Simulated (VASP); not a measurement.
# SnS3 (Pm-3n) in VASP: single point with PBE

Aim: the single point of SnS3 with PBE.

Program: VASP 6.6.1. These are calculated values, not measurements. Logs are shortened: lines on timing, memory, paths and dates and some standing lists are left out, and cuts for length are marked.

**1. The cell of the first run**

Symmetry: Pm-3n, No. 223, cubic system. The conventional cell has a = 5.549 Å, b = 5.549 Å, c = 5.549 Å, α = 90.00°, β = 90.00°, γ = 90.00°. Within 4.1 Å of Sn (site symmetry m-3) lie 12 S at 3.10 Å. S (site symmetry -4m2) has 10 S at 2.77 to 3.40 Å and 4 Sn at 3.10 Å within 3.7 Å.

**2. Single point, PBE**

Input file INCAR:

```
SYSTEM = SnS3
  ALGO = Normal
  EDIFF = 1E-6
  ENCUT = 500
  GGA = PE
  GGA_COMPAT = .FALSE.
  ISIF = 2
  ISMEAR = 0
  LASPH = .TRUE.
  LCHARG = .FALSE.
  LREAL = .FALSE.
  LWAVE = .FALSE.
  NBANDS = 42
  NELM = 120
  PREC = Accurate
  SIGMA = 0.2301
```

Input file KPOINTS:

```
k-points
0
G
  6 6 6
  0 0 0
```

Input file POSCAR:

```
SnS3
1.0
    5.5493110000      0.0000000000      0.0000000000
    0.0000000000      5.5493110000      0.0000000000
    0.0000000000      0.0000000000      5.5493110000
Sn S
2 6
Direct
    0.0000000000      0.0000000000      0.0000000000
    0.5000000000      0.5000000000      0.5000000000
    0.2500000000      0.0000000000      0.5000000000
    0.5000000000      0.7500000000      0.0000000000
    0.7500000000      0.0000000000      0.5000000000
    0.5000000000      0.2500000000      0.0000000000
    0.0000000000      0.5000000000      0.7500000000
    0.0000000000      0.5000000000      0.2500000000
```

Potentials or basis: VASP PAW PBE potentials, release 64 (Sn_d, S).

Started as:

```
$ cat potpaw_PBE.64/Sn_d/POTCAR potpaw_PBE.64/S/POTCAR > POTCAR
$ mpirun -np 1 vasp_std > vasp.out
```

OUTCAR:

```text
SYSTEM = SnS3
   EDIFF = 1E-6
   ENCUT = 500
   GGA = PE
   ISIF = 2
   ISMEAR = 0
   LASPH = .TRUE.
   LREAL = .FALSE.
   NELM = 120
   PREC = Accurate

 ion  position               nearest neighbor table
   1  0.000  0.000  0.000-   3 3.10   4 3.10   5 3.10   6 3.10   7 3.10   8 3.10   3 3.10   5 3.10
                             7 3.10   8 3.10   4 3.10   6 3.10
   2  0.500  0.500  0.500-   3 3.10   4 3.10   5 3.10   6 3.10   7 3.10   8 3.10   4 3.10   6 3.10
                             3 3.10   5 3.10   7 3.10   8 3.10
   3  0.250  0.000  0.500-   5 2.77   5 2.77   1 3.10   1 3.10   2 3.10   2 3.10
   4  0.500  0.750  0.000-   6 2.77   6 2.77   1 3.10   2 3.10   2 3.10   1 3.10
   5  0.750  0.000  0.500-   3 2.77   3 2.77   1 3.10   1 3.10   2 3.10   2 3.10
   6  0.500  0.250  0.000-   4 2.77   4 2.77   1 3.10   2 3.10   2 3.10   1 3.10
   7  0.000  0.500  0.750-   8 2.77   8 2.77   1 3.10   2 3.10   1 3.10   2 3.10
   8  0.000  0.500  0.250-   7 2.77   7 2.77   1 3.10   2 3.10   1 3.10   2 3.10

  LATTYP: Found a simple cubic cell.
 ALAT       =     5.5493110000

  Lattice vectors:

 A1 = (   5.5493110000,   0.0000000000,   0.0000000000)
 A2 = (   0.0000000000,   5.5493110000,   0.0000000000)
 A3 = (   0.0000000000,   0.0000000000,   5.5493110000)

Analysis of symmetry for initial positions (statically):
=====================================================================
 Subroutine PRICEL returns:
 Original cell was already a primitive cell.

 Routine SETGRP: Setting up the symmetry group for a
 simple cubic supercell.

 Subroutine GETGRP returns: Found 48 space group operations
 (whereof 24 operations were pure point group operations)
 out of a pool of 48 trial point group operations.

The static configuration has the point symmetry T_h .
 The point group associated with its full space group is O_h .

Analysis of symmetry for dynamics (positions and initial velocities):
=====================================================================
 Subroutine PRICEL returns:
 Original cell was already a primitive cell.

 Routine SETGRP: Setting up the symmetry group for a
 simple cubic supercell.

 Subroutine GETGRP returns: Found 48 space group operations
 (whereof 24 operations were pure point group operations)
 out of a pool of 48 trial point group operations.

The dynamic configuration has the point symmetry T_h .
 The point group associated with its full space group is O_h .

 Subroutine INISYM returns: Found 48 space group operations
 (whereof 24 operations are pure point group operations),
 and found     1 'primitive' translations

----------------------------------------------------------------------------------------

                                     Primitive cell

  volume of cell :     170.8902

  direct lattice vectors                    reciprocal lattice vectors
     5.549311000  0.000000000  0.000000000     0.180202551  0.000000000  0.000000000
     0.000000000  5.549311000  0.000000000     0.000000000  0.180202551  0.000000000
     0.000000000  0.000000000  5.549311000     0.000000000  0.000000000  0.180202551

  length of vectors
     5.549311000  5.549311000  5.549311000     0.180202551  0.180202551  0.180202551

  position of ions in fractional coordinates (direct lattice)
     0.000000000  0.000000000  0.000000000
     0.500000000  0.500000000  0.500000000
     0.250000000  0.000000000  0.500000000
     0.500000000  0.750000000  0.000000000
     0.750000000  0.000000000  0.500000000
     0.500000000  0.250000000  0.000000000
     0.000000000  0.500000000  0.750000000
     0.000000000  0.500000000  0.250000000

  ion indices of the primitive-cell ions
   primitive index   ion index
                 1           1
                 2           2
                 3           3
                 4           4
                 5           5
                 6           6
                 7           7
                 8           8

----------------------------------------------------------------------------------------

 KPOINTS: k-points

Automatic generation of k-mesh.
 Grid dimensions read from file:
 generate k-points for:    6    6    6

 Generating k-lattice:

  Cartesian coordinates                     Fractional coordinates (reciprocal lattice)
     0.030033759  0.000000000  0.000000000     0.166666667  0.000000000  0.000000000
     0.000000000  0.030033759  0.000000000     0.000000000  0.166666667  0.000000000
     0.000000000  0.000000000  0.030033759     0.000000000  0.000000000  0.166666667

  Length of vectors
     0.030033759  0.030033759  0.030033759

  Shift w.r.t. Gamma in fractional coordinates (k-lattice)
     0.000000000  0.000000000  0.000000000

 Subroutine IBZKPT returns following result:
 ===========================================

 Found     20 irreducible k-points:

 Following reciprocal coordinates:
            Coordinates               Weight
  0.000000  0.000000  0.000000      1.000000
  0.166667  0.000000  0.000000      6.000000
  0.333333  0.000000  0.000000      6.000000
  0.500000  0.000000  0.000000      3.000000
  0.166667  0.166667  0.000000     12.000000
  0.333333  0.166667  0.000000     24.000000
[... 12 lines left out ...]
  0.500000  0.500000  0.333333      6.000000
  0.500000  0.500000  0.500000      1.000000
   k-points           NKPTS =     20   k-points in BZ     NKDIM =     20   number of bands    NBANDS=     42
   number of dos      NEDOS =    301   number of ions     NIONS =      8
   total plane-waves  NPLWV =  64000
   dimension x,y,z NGX =    40 NGY =   40 NGZ =   40
   dimension x,y,z NGXF=    80 NGYF=   80 NGZF=   80
   ions per type =               2   6
   NGX,Y,Z   is equivalent  to a cutoff of  11.98, 11.98, 11.98 a.u.
   NGXF,Y,Z  is equivalent  to a cutoff of  23.97, 23.97, 23.97 a.u.
 SYSTEM =  SnS3
   PREC   = accura    normal or accurate (medium, high low for compatibility)
   ISTART =      0    job   : 0-new  1-cont  2-samecut
   ICHARG =      2    charge: 1-file 2-atom 10-const
   ISPIN  =      1    spin polarized calculation?
   LNONCOLLINEAR =      F non collinear calculations
   LSORBIT =      F    spin-orbit coupling
   LASPH  =      T    aspherical Exc in radial PAW
   ENCUT  =  500.0 eV  36.75 Ry    6.06 a.u.  10.12 10.12 10.12*2*pi/ulx,y,z
   NELM   =    120;   NELMIN=  2; NELMDL= -5     # of ELM steps
   EDIFF  = 0.1E-05   stopping-criterion for ELM
   LREAL  =      F    real-space projection
   EDIFFG = 0.1E-04   stopping-criterion for IOM
   NSW    =      0    number of steps for IOM
   IBRION =     -1    ionic relax: 0-MD 1-quasi-New 2-CG
   NFREE  =      0    steps in history (QN), initial steepest desc. (CG)
   ISIF   =      2    stress and relaxation
   ISYM   =      2    0-nonsym 1-usesym 2-fastsym
   POTIM  = 0.5000    time-step for ionic-motion
   TEBEG  =    0.0;   TEEND  =   0.0 temperature during run
   PSTRESS=    0.0 pullay stress
   NELECT =      64.0000    total number of electrons
   NUPDOWN=      -1.0000    fix difference up-down
   EMIN   =  10.00;   EMAX   =-10.00  energy-range for DOS
   EFERMI =   0.00;   METHOD = LEGACY
   ISMEAR =     0;   SIGMA  =   0.23  broadening in eV -4-tet -1-fermi 0-gaus
   EFERMI_NEDOS =   21; number of points for ismear=-14 and -15
   IALGO  =     38    algorithm
   IMIX   =      4    mixing-type and parameters
     AMIX     =   0.40;   BMIX     =  1.00
     AMIX_MAG =   1.60;   BMIX_MAG =  1.00
  volume/ion in A,a.u.               =      21.36       144.15
  Fermi-wavevector in a.u.,A,eV,Ry     =   1.180037  2.229947 18.945952  1.392488
  Thomas-Fermi vector in A             =   2.316337
   LORBIT       =      0    0 simple, 1 ext, 2 COOP (PROOUT), +10 PAW based schemes
   GGA     = PE    functional components
   LHFCALC =     F    Hartree Fock is set to
   AEXX    =    0.0000 exact exchange contribution
   IVDW    =     0    specifies the selected vdW correction
   LEPSILON=     F    determine dielectric tensor
   LRPA    =     F    only Hartree local field effects (RPA)
 non-spin polarized calculation
 Gauss-broadening in eV      SIGMA  =   0.23
  energy-cutoff  :      500.00
  volume of cell :      170.89
 maximum number of plane-waves:      4385
   NGX = 21   NGY = 21   NGZ = 21

 number of electron      63.9999989 magnetization

 Free energy of the ion-electron system (eV)
  ---------------------------------------------------
  ext. energy  EPLUGINS =         0.00000000
  ---------------------------------------------------
  free energy    TOTEN  =       -28.08305920 eV

  energy without entropy =      -27.73917564  energy(sigma->0) =      -27.91111742

 E-fermi :   5.2863     XC(G=0): -10.1742

 val. band max:        5.2796319467   @ k =   0.3333   0.1667   0.1667
 cond. band min:       5.3096173133   @ k =   0.5000   0.3333   0.3333
 fundamental gap:      0.0299853666
 Fermi energy:         5.2863227718

 k-point     1 :       0.0000    0.0000    0.0000
  band No.  band energies     occupation
      1     -15.7105      2.00000
      2     -15.7105      2.00000
      3     -15.7031      2.00000
      4     -15.7031      2.00000
      5     -15.7010      2.00000
      6     -15.7010      2.00000
[... 34 lines left out ...]
     41       9.6243      0.00000
     42       9.6243      0.00000

 k-point     2 :       0.1667    0.0000    0.0000
  band No.  band energies     occupation
      1     -15.7099      2.00000
      2     -15.7094      2.00000
      3     -15.7035      2.00000
      4     -15.7030      2.00000
      5     -15.7009      2.00000
      6     -15.7009      2.00000
[... 34 lines left out ...]
     41       9.7015      0.00000
     42       9.7015      0.00000

 k-point     3 :       0.3333    0.0000    0.0000
  band No.  band energies     occupation
      1     -15.7085      2.00000
      2     -15.7070      2.00000
      3     -15.7046      2.00000
      4     -15.7031      2.00000
      5     -15.7004      2.00000
      6     -15.7004      2.00000
[... 34 lines left out ...]
     41       9.9986      0.00000
     42       9.9986      0.00000

 k-point     4 :       0.5000    0.0000    0.0000
  band No.  band energies     occupation
      1     -15.7067      2.00000
      2     -15.7067      2.00000
      3     -15.7043      2.00000
      4     -15.7043      2.00000
      5     -15.6998      2.00000
      6     -15.6998      2.00000
[... 664 lines left out ...]
     41       9.5457      0.00000
     42       9.5457      0.00000

 k-point    19 :       0.5000    0.5000    0.3333
  band No.  band energies     occupation
      1     -15.7040      2.00000
      2     -15.7040      2.00000
      3     -15.7030      2.00000
      4     -15.7030      2.00000
      5     -15.7021      2.00000
      6     -15.7013      2.00000
[... 34 lines left out ...]
     41       9.3948      0.00000
     42       9.3948      0.00000

 k-point    20 :       0.5000    0.5000    0.5000
  band No.  band energies     occupation
      1     -15.7030      2.00000
      2     -15.7030      2.00000
      3     -15.7030      2.00000
      4     -15.7030      2.00000
      5     -15.7001      2.00000
      6     -15.7001      2.00000
[... 34 lines left out ...]
     41       8.7373      0.00000
     42       8.7373      0.00000

------------------------ aborting loop because EDIFF is reached ----------------------------------------

  FORCE on cell =-STRESS in cart. coord.  units (eV):
  Direction    XX          YY          ZZ          XY          YZ          ZX
  --------------------------------------------------------------------------------------
  -------------------------------------------------------------------------------------
  Total       -5.4395828     -5.4395828     -5.4395828      0.0000000      0.0000000      0.0000000
  in kB      -50.9986856    -50.9986856    -50.9986856      0.0000000      0.0000000      0.0000000
  external PRESSURE =     -50.9986856 kB  Pullay stress =       0.0000000 kB

 VOLUME and BASIS-vectors are now :
 -----------------------------------------------------------------------------
  energy-cutoff  :      500.00
  volume of cell :      170.89
      direct lattice vectors                 reciprocal lattice vectors
     5.549311000  0.000000000  0.000000000     0.180202551  0.000000000  0.000000000
     0.000000000  5.549311000  0.000000000     0.000000000  0.180202551  0.000000000
     0.000000000  0.000000000  5.549311000     0.000000000  0.000000000  0.180202551

 POSITION                                       TOTAL-FORCE (eV/Angst)
 -----------------------------------------------------------------------------------
      0.00000      0.00000      0.00000        -0.000000      0.000000     -0.000000
      2.77466      2.77466      2.77466        -0.000000      0.000000     -0.000000
      1.38733      0.00000      2.77466        -0.000000     -0.000000      0.000000
      2.77466      4.16198      0.00000         0.000000     -0.000000      0.000000
      4.16198      0.00000      2.77466         0.000000     -0.000000     -0.000000
      2.77466      1.38733      0.00000        -0.000000      0.000000      0.000000
      0.00000      2.77466      4.16198         0.000000      0.000000      0.000000
      0.00000      2.77466      1.38733        -0.000000     -0.000000     -0.000000
 -----------------------------------------------------------------------------------
    total drift:                               -0.000000      0.000000     -0.000000

  FREE ENERGIE OF THE ION-ELECTRON SYSTEM (eV)
  ---------------------------------------------------
  free  energy   TOTEN  =       -28.0830592031 eV

  energy  without entropy=      -27.7391756434  energy(sigma->0) =      -27.91111742
```

It took 90 s on 1 thread of Intel Xeon (Emerald Rapids), shared host; peak memory 0.3 GiB.

Results:

```yaml
Free_energy: -28.0831 eV
Pressure: -5.1 GPa
Band_gap_on_the_k_mesh: zero (bands 32 and 33 overlap by 0.70 eV)
```

Caveat: the cell stands under tension; semilocal functionals underestimate gaps, and a narrow one can read as zero; spin-orbit coupling is left out, which moves the levels of the heavy elements.

The gap in the log of VASP goes by the Fermi energy; the results here count the filled bands.